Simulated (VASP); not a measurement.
# TlBi (Pm-3m) in VASP: single point with LDA

Aim: the single point of TlBi with LDA.

Everything below comes from runs of VASP 6.6.1. Logs are shortened: lines on timing, memory, paths and dates and some standing lists are left out, and cuts for length are marked.

## Step 1: The cell of the first run

It takes space group Pm-3m (No. 221, cubic). The conventional cell has a = 3.992 Å, b = 3.992 Å, c = 3.992 Å, α = 90.00°, β = 90.00°, γ = 90.00°. Within 4.5 Å of Tl (site symmetry m-3m) lie 8 Bi at 3.46 Å and 6 Tl at 3.99 Å. Bi (site symmetry m-3m) has 8 Tl at 3.46 Å and 6 Bi at 3.99 Å within 4.5 Å.

## Step 2: Single point, LDA

File INCAR:

```
SYSTEM = TlBi
PREC     = Accurate       ! precision mode
ENCUT    = 500            ! plane-wave cutoff, eV
EDIFF    = 1E-6           ! SCF threshold, eV
ISMEAR   = 0              ! smearing method
SIGMA    = 0.15           ! smearing width, eV
LREAL    = .FALSE.        ! projectors in reciprocal space
LASPH    = .TRUE.         ! aspherical terms in the spheres
NELM     = 120            ! most SCF steps
ALGO     = Normal         ! electronic algorithm
ISIF     = 2              ! what is computed and relaxed
LWAVE    = .FALSE.        ! write WAVECAR
LCHARG   = .TRUE.         ! write CHGCAR
GGA      = CA             ! functional
LELF     = .TRUE.         ! ELF
LVHAR    = .TRUE.       
NBANDS   = 21             ! bands
GGA_COMPAT= .FALSE.
```

File KPOINTS:

```
Automatic mesh
0
G
  6 6 6
  0 0 0
```

File POSCAR:

```
TlBi
1.0
    3.9917090000      0.0000000000      0.0000000000
    0.0000000000      3.9917090000      0.0000000000
    0.0000000000      0.0000000000      3.9917090000
Tl Bi
1 1
Direct
    0.0000000000      0.0000000000      0.0000000000
    0.5000000000      0.5000000000      0.5000000000
```

Potentials or basis: VASP PAW LDA potentials, release 64 (Tl_d, Bi_d).

Launch:

```sh
cat potpaw_LDA.64/Tl_d/POTCAR potpaw_LDA.64/Bi_d/POTCAR > POTCAR
mpirun -np 1 vasp_std > vasp.out
```

OUTCAR:

```text
SYSTEM = TlBi
   PREC = Accurate
   ENCUT = 500
   EDIFF = 1E-6
   ISMEAR = 0
   LREAL = .FALSE.
   LASPH = .TRUE.
   NELM = 120
   ISIF = 2
   GGA = CA

 ion  position               nearest neighbor table
   1  0.000  0.000  0.000-   2 3.46   2 3.46   2 3.46   2 3.46   2 3.46   2 3.46   2 3.46   2 3.46

   2  0.500  0.500  0.500-   1 3.46   1 3.46   1 3.46   1 3.46   1 3.46   1 3.46   1 3.46   1 3.46

  LATTYP: Found a simple cubic cell.
 ALAT       =     3.9917090000

  Lattice vectors:

 A1 = (   3.9917090000,   0.0000000000,   0.0000000000)
 A2 = (   0.0000000000,   3.9917090000,   0.0000000000)
 A3 = (   0.0000000000,   0.0000000000,   3.9917090000)

Analysis of symmetry for initial positions (statically):
=====================================================================
 Subroutine PRICEL returns:
 Original cell was already a primitive cell.

 Routine SETGRP: Setting up the symmetry group for a
 simple cubic supercell.

 Subroutine GETGRP returns: Found 48 space group operations
 (whereof 48 operations were pure point group operations)
 out of a pool of 48 trial point group operations.

The static configuration has the point symmetry O_h .

Analysis of symmetry for dynamics (positions and initial velocities):
=====================================================================
 Subroutine PRICEL returns:
 Original cell was already a primitive cell.

 Routine SETGRP: Setting up the symmetry group for a
 simple cubic supercell.

 Subroutine GETGRP returns: Found 48 space group operations
 (whereof 48 operations were pure point group operations)
 out of a pool of 48 trial point group operations.

The dynamic configuration has the point symmetry O_h .

 Subroutine INISYM returns: Found 48 space group operations
 (whereof 48 operations are pure point group operations),
 and found     1 'primitive' translations

----------------------------------------------------------------------------------------

                                     Primitive cell

  volume of cell :      63.6029

  direct lattice vectors                    reciprocal lattice vectors
     3.991709000  0.000000000  0.000000000     0.250519264  0.000000000  0.000000000
     0.000000000  3.991709000  0.000000000     0.000000000  0.250519264  0.000000000
     0.000000000  0.000000000  3.991709000     0.000000000  0.000000000  0.250519264

  length of vectors
     3.991709000  3.991709000  3.991709000     0.250519264  0.250519264  0.250519264

[... 73 lines left out ...]
   ENCUT  =  500.0 eV  36.75 Ry    6.06 a.u.   7.28  7.28  7.28*2*pi/ulx,y,z
   NELM   =    120;   NELMIN=  2; NELMDL= -5     # of ELM steps
   EDIFF  = 0.1E-05   stopping-criterion for ELM
   LREAL  =      F    real-space projection
   EDIFFG = 0.1E-04   stopping-criterion for IOM
   NSW    =      0    number of steps for IOM
   IBRION =     -1    ionic relax: 0-MD 1-quasi-New 2-CG
   NFREE  =      0    steps in history (QN), initial steepest desc. (CG)
   ISIF   =      2    stress and relaxation
   ISYM   =      2    0-nonsym 1-usesym 2-fastsym
   POTIM  = 0.5000    time-step for ionic-motion
   TEBEG  =    0.0;   TEEND  =   0.0 temperature during run
   PSTRESS=    0.0 pullay stress
   NELECT =      28.0000    total number of electrons
   NUPDOWN=      -1.0000    fix difference up-down
   EMIN   =  10.00;   EMAX   =-10.00  energy-range for DOS
   EFERMI =   0.00;   METHOD = LEGACY
   ISMEAR =     0;   SIGMA  =   0.15  broadening in eV -4-tet -1-fermi 0-gaus
   EFERMI_NEDOS =   21; number of points for ismear=-14 and -15
   IALGO  =     38    algorithm
   IMIX   =      4    mixing-type and parameters
     AMIX     =   0.40;   BMIX     =  1.00
     AMIX_MAG =   1.60;   BMIX_MAG =  1.00
  volume/ion in A,a.u.               =      31.80       214.61
  Fermi-wavevector in a.u.,A,eV,Ry     =   1.245380  2.353427 21.102254  1.550972
  Thomas-Fermi vector in A             =   2.379605
   LORBIT       =      0    0 simple, 1 ext, 2 COOP (PROOUT), +10 PAW based schemes
   GGA     = CA    functional components
   LHFCALC =     F    Hartree Fock is set to
   AEXX    =    0.0000 exact exchange contribution
   IVDW    =     0    specifies the selected vdW correction
   LEPSILON=     F    determine dielectric tensor
   LRPA    =     F    only Hartree local field effects (RPA)
 non-spin polarized calculation
 Gauss-broadening in eV      SIGMA  =   0.15
  energy-cutoff  :      500.00
  volume of cell :       63.60
 maximum number of plane-waves:      1640
 NGX is ok and might be reduce to    30

 number of electron      28.0000023 magnetization

 Free energy of the ion-electron system (eV)
  ---------------------------------------------------
  ext. energy  EPLUGINS =         0.00000000
  ---------------------------------------------------
  free energy    TOTEN  =        -7.30074748 eV

  energy without entropy =       -7.29118985  energy(sigma->0) =       -7.29596867

 E-fermi :   6.1269     XC(G=0): -10.2142

 val. band max:        6.0747215183   @ k =   0.1667   0.0000   0.0000
 cond. band min:       6.2325070341   @ k =   0.3333   0.0000   0.0000
 fundamental gap:      0.1577855158
 Fermi energy:         6.1268612489

 k-point     1 :       0.0000    0.0000    0.0000
  band No.  band energies     occupation
      1     -16.5797      2.00000
      2     -16.5797      2.00000
      3     -16.5511      2.00000
      4     -16.5511      2.00000
      5     -16.5511      2.00000
      6      -5.8292      2.00000
[... 469 lines left out ...]
     20      21.5711      0.00000
     21      21.5711      0.00000

------------------------ aborting loop because EDIFF is reached ----------------------------------------

  FORCE on cell =-STRESS in cart. coord.  units (eV):
  Direction    XX          YY          ZZ          XY          YZ          ZX
  --------------------------------------------------------------------------------------
  -------------------------------------------------------------------------------------
  Total       -1.7277051     -1.7277051     -1.7277051      0.0000000      0.0000000     -0.0000000
  in kB      -43.5214713    -43.5214713    -43.5214713      0.0000000      0.0000000     -0.0000000
  external PRESSURE =     -43.5214713 kB  Pullay stress =       0.0000000 kB

 VOLUME and BASIS-vectors are now :
 -----------------------------------------------------------------------------
  energy-cutoff  :      500.00
  volume of cell :       63.60
      direct lattice vectors                 reciprocal lattice vectors
     3.991709000  0.000000000  0.000000000     0.250519264  0.000000000  0.000000000
     0.000000000  3.991709000  0.000000000     0.000000000  0.250519264  0.000000000
     0.000000000  0.000000000  3.991709000     0.000000000  0.000000000  0.250519264

 POSITION                                       TOTAL-FORCE (eV/Angst)
 -----------------------------------------------------------------------------------
      0.00000      0.00000      0.00000         0.000000      0.000000      0.000000
      1.99585      1.99585      1.99585         0.000000      0.000000      0.000000
 -----------------------------------------------------------------------------------
    total drift:                                0.000000      0.000000      0.000000

  FREE ENERGIE OF THE ION-ELECTRON SYSTEM (eV)
  ---------------------------------------------------
  free  energy   TOTEN  =        -7.3007474826 eV

  energy  without entropy=       -7.2911898535  energy(sigma->0) =       -7.29596867
```

OSZICAR:

```text
N       E                     dE             d eps       ncg     rms          rms(c)
DAV:   1     0.226139050834E+03    0.22614E+03   -0.14592E+04   840   0.141E+03
DAV:   2     0.657254222498E+01   -0.21957E+03   -0.21408E+03   860   0.379E+02
DAV:   3    -0.696950296840E+01   -0.13542E+02   -0.13428E+02   970   0.981E+01
DAV:   4    -0.731857230329E+01   -0.34907E+00   -0.34880E+00  1013   0.159E+01
DAV:   5    -0.733355853541E+01   -0.14986E-01   -0.14986E-01  1104   0.327E+00    0.236E+00
DAV:   6    -0.730696334589E+01    0.26595E-01   -0.46485E-02  1021   0.200E+00    0.162E+00
DAV:   7    -0.730118647552E+01    0.57769E-02   -0.21768E-02   999   0.136E+00    0.491E-01
DAV:   8    -0.730074628170E+01    0.44019E-03   -0.17974E-03   990   0.425E-01    0.213E-02
DAV:   9    -0.730074712608E+01   -0.84438E-06   -0.40804E-05  1143   0.516E-02    0.673E-03
DAV:  10    -0.730074748257E+01   -0.35648E-06   -0.49656E-06   985   0.226E-02
   1 F= -.73007475E+01 E0= -.72959687E+01  d E =-.955763E-02
```

Wall time 9.8 s (1 thread of Intel Xeon 8481C, shared host); peak memory 0.16 GiB.

Results:

```yaml
Free_energy: -7.3007 eV
Pressure: -4.4 GPa
Band_gap_on_the_k_mesh: zero (bands 14 and 15 overlap by 2.88 eV)
```

Caveat: the cell stands under tension; spin-orbit coupling is left out, which moves the levels of the heavy elements.

The gap in the log of VASP goes by the Fermi energy; the results here count the filled bands.